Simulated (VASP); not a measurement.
# Mo3As (P6_3/mmc) in VASP: a series of runs, part 2 of 2

VASP 6.6.1. The steps go on from the part before.

**3. Single point, PBE**

This run uses another cell than the first one, of 18.65 Å³/atom.

File INCAR:

```
  PREC = Accurate
  ENCUT = 520
  EDIFF = 1E-6
  ISMEAR = 0
  SIGMA = 0.1
  LREAL = False
  LASPH = True
  NELM = 100
  ALGO = Fast
  ISIF = 2
  LWAVE = False
  LCHARG = True
  GGA = PE
  LELF = True
  LVHAR = True
  NBANDS = 57
```

File KPOINTS:

```
Automatic mesh
0
Gamma
  3 3 4
```

File POSCAR:

```
Mo3As
1.0
    6.0062945700      0.0000000000      0.0000000000
   -3.0031472900      5.2016036800      0.0000000000
    0.0000000000      0.0000000000      4.7749262300
Mo As
6 2
Direct
    0.8334449700      0.6668899400      0.2500000000
    0.1665550300      0.8334449700      0.7500000000
    0.6668899400      0.8334449700      0.7500000000
    0.3331100600      0.1665550300      0.2500000000
    0.8334449700      0.1665550300      0.2500000000
    0.1665550300      0.3331100600      0.7500000000
    0.3333333300      0.6666666700      0.2500000000
    0.6666666700      0.3333333300      0.7500000000
```

Potentials or basis: VASP PAW PBE potentials, release 64 (Mo_sv, As).

The run is started by

```
> cat potpaw_PBE.64/Mo_sv/POTCAR potpaw_PBE.64/As/POTCAR > POTCAR
> mpirun -np 1 vasp_std > vasp.out
```

OUTCAR:

```text
PREC = Accurate
   ENCUT = 520
   EDIFF = 1E-6
   ISMEAR = 0
   LREAL = False
   LASPH = True
   NELM = 100
   ISIF = 2
   GGA = PE

 ion  position               nearest neighbor table
   1  0.833  0.667  0.250-   2 2.95   2 2.95   3 2.95   3 2.95   8 2.95   8 2.95   4 3.00   5 3.00
                             7 3.00   7 3.00   4 3.01   5 3.01
   2  0.167  0.833  0.750-   1 2.95   1 2.95   4 2.95   4 2.95   7 2.95   7 2.95   3 3.00   6 3.00
[... 751 lines left out ...]
  Total      -26.5541177    -26.5541177    -21.8711150      0.0000000     -0.0000000     -0.0000000
  in kB     -285.1884311   -285.1884311   -234.8934749      0.0000003     -0.0000000     -0.0000000
  external PRESSURE =    -268.4234457 kB  Pullay stress =       0.0000000 kB

 VOLUME and BASIS-vectors are now :
 -----------------------------------------------------------------------------
  energy-cutoff  :      520.00
  volume of cell :      149.18
      direct lattice vectors                 reciprocal lattice vectors
     6.006294570  0.000000000  0.000000000     0.166492001  0.096124202  0.000000000
    -3.003147290  5.201603680  0.000000000     0.000000000  0.192248403  0.000000000
     0.000000000  0.000000000  4.774926230     0.000000000  0.000000000  0.209427319

 POSITION                                       TOTAL-FORCE (eV/Angst)
 -----------------------------------------------------------------------------------
      3.00315      3.46890      1.19373        -0.000000      0.655510     -0.000000
     -1.50258      4.33525      3.58119        -0.567688      0.327755      0.000000
      1.50258      4.33525      3.58119         0.567688      0.327755     -0.000000
      1.50057      0.86635      1.19373        -0.567688     -0.327755      0.000000
      4.50573      0.86635      1.19373         0.567688     -0.327755     -0.000000
     -0.00000      1.73271      3.58119         0.000000     -0.655510     -0.000000
     -0.00000      3.46774      1.19373        -0.000000      0.000000     -0.000000
      3.00315      1.73387      3.58119        -0.000000      0.000000     -0.000000
 -----------------------------------------------------------------------------------
    total drift:                               -0.000056      0.000033      0.000000

  FREE ENERGIE OF THE ION-ELECTRON SYSTEM (eV)
  ---------------------------------------------------
  free  energy   TOTEN  =       -70.9996757788 eV

  energy  without entropy=      -70.9490277708  energy(sigma->0) =      -70.97435177
```

It took 86 s on 1 thread of Intel Xeon Platinum 8488C (Sapphire Rapids), shared host; peak memory 0.3 GiB.

Results:

| Property | Result |
| --- | --- |
| Free energy | -70.9997 eV |
| Pressure | -26.8 GPa |
| Largest force | 0.656 eV/Å |
| Band gap on the k mesh | zero (bands 47 and 48 overlap by 0.15 eV) |

Forces on the atoms (eV/Å):
```
Mo   0.000  0.656  0.000
Mo  -0.568  0.328  0.000
Mo   0.568  0.328  0.000
Mo  -0.568 -0.328  0.000
Mo   0.568 -0.328  0.000
Mo   0.000 -0.656  0.000
As   0.000  0.000  0.000
As   0.000  0.000  0.000
```

Stress tensor (GPa, compression positive):
```
-28.52   0.00   0.00
  0.00 -28.52   0.00
  0.00   0.00 -23.49
```

Levels at points of the mesh, in eV from the Fermi level:
```
           k point  band 44  band 45  band 46  band 47  band 48  band 49  band 50  band 51
(0.00, 0.00, 0.00)    -1.01    -1.01    -0.10     0.08     0.14     0.14     0.59     0.59
(0.00, 0.00, 0.50)    -1.89    -0.33    -0.33     0.01     0.01     0.01     0.01     0.29
```

Caveat: the k points lie up to 0.40 Å⁻¹ apart.

**4. Single point, PBE**

File INCAR:

```
SYSTEM = Mo3As
  PREC = Accurate
  ENCUT = 520
  EDIFF = 1E-7
  ISMEAR = 0
  SIGMA = 0.1
  LREAL = .False.
  LASPH = .True.
  NELM = 60
  ALGO = Fast
  ISIF = 2
  LWAVE = .False.
  LCHARG = .True.
  GGA = PE
  LELF = .True.
  LVHAR = .True.
  NBANDS = 57
```

File KPOINTS:

```
Automatic mesh
0
Gamma
  6 6 4
  0 0 0
```

File POSCAR:

```
Mo3As
1.0
    5.4541730862      0.0000000000      0.0000000000
   -2.7270865431      4.7234524493      0.0000000000
    0.0000000000      0.0000000000      4.7755102481
Mo As
6 2
Direct
    0.8329397617      0.6658795234      0.2500000000
    0.1670602383      0.8329397617      0.7500000000
    0.6658795234      0.8329397617      0.7500000000
    0.3341204766      0.1670602383      0.2500000000
    0.8329397617      0.1670602383      0.2500000000
    0.1670602383      0.3341204766      0.7500000000
    0.3333333333      0.6666666667      0.2500000000
    0.6666666667      0.3333333333      0.7500000000
```

The run is started by

```
> cat potpaw_PBE.64/Mo_sv/POTCAR potpaw_PBE.64/As/POTCAR > POTCAR
> mpirun -np 1 vasp_std > vasp.out
```

Wall time 2.8 min (1 thread of Intel Xeon Platinum 8488C (Sapphire Rapids), shared host); peak memory 0.3 GiB.

It converged, with:

```
Free energy            : -73.9634 eV
Pressure               : 0.5 GPa
Largest force          : 0.010 eV/Å
Band gap on the k mesh : zero (bands 47 and 48 overlap by 1.02 eV)
```

Forces in eV/Å, atoms in the order of the input:
```
Mo   0.000  0.010  0.000
Mo  -0.009  0.005  0.000
Mo   0.009  0.005  0.000
Mo  -0.009 -0.005  0.000
Mo   0.009 -0.005  0.000
Mo   0.000 -0.010  0.000
As   0.000  0.000  0.000
As   0.000  0.000  0.000
```

Stress tensor (GPa, compression positive):
```
0.56 0.00 0.00
0.00 0.56 0.00
0.00 0.00 0.47
```

Levels at points of the mesh, in eV from the Fermi level:
```
           k point  band 45  band 46  band 47  band 48  band 49  band 50
(0.00, 0.00, 0.00)    -1.12     0.37     0.37     0.41     0.51     0.74
(0.50, 0.00, 0.00)    -0.84    -0.79    -0.61    -0.30     0.50     0.68
(0.00, 0.00, 0.50)     0.10     0.10     0.27     0.27     0.27     0.27
(0.50, 0.00, 0.50)    -0.71    -0.71    -0.18    -0.18     0.05     0.05
```

**5. Overview**

```tsv
cell	k mesh	gap on the mesh (eV)	pressure (GPa)	largest force (eV/Å)
a = 5.464, b = 5.464, c = 4.752 Å, angles 90.0, 90.0, 120.0°, 8 atoms, atomic positions A	3 × 3 × 4	none	0.5	-
a = 6.006, b = 6.006, c = 4.775 Å, angles 90.0, 90.0, 120.0°, 8 atoms, atomic positions B	3 × 3 × 4	none	-26.8	0.66
a = 5.454, b = 5.454, c = 4.776 Å, angles 90.0, 90.0, 120.0°, 8 atoms, atomic positions C	6 × 6 × 4	none	0.5	0.01
```

Alike in all rows: task single point; level PBE; potentials or basis VASP PAW PBE potentials, release 64 (Mo_sv, As); no spin polarisation; cutoff (eV) 520; smearing gaussian 0.1 eV.

Caveats: some runs use coarse meshes.

Absolute energies hang on the potentials; compare differences alone.
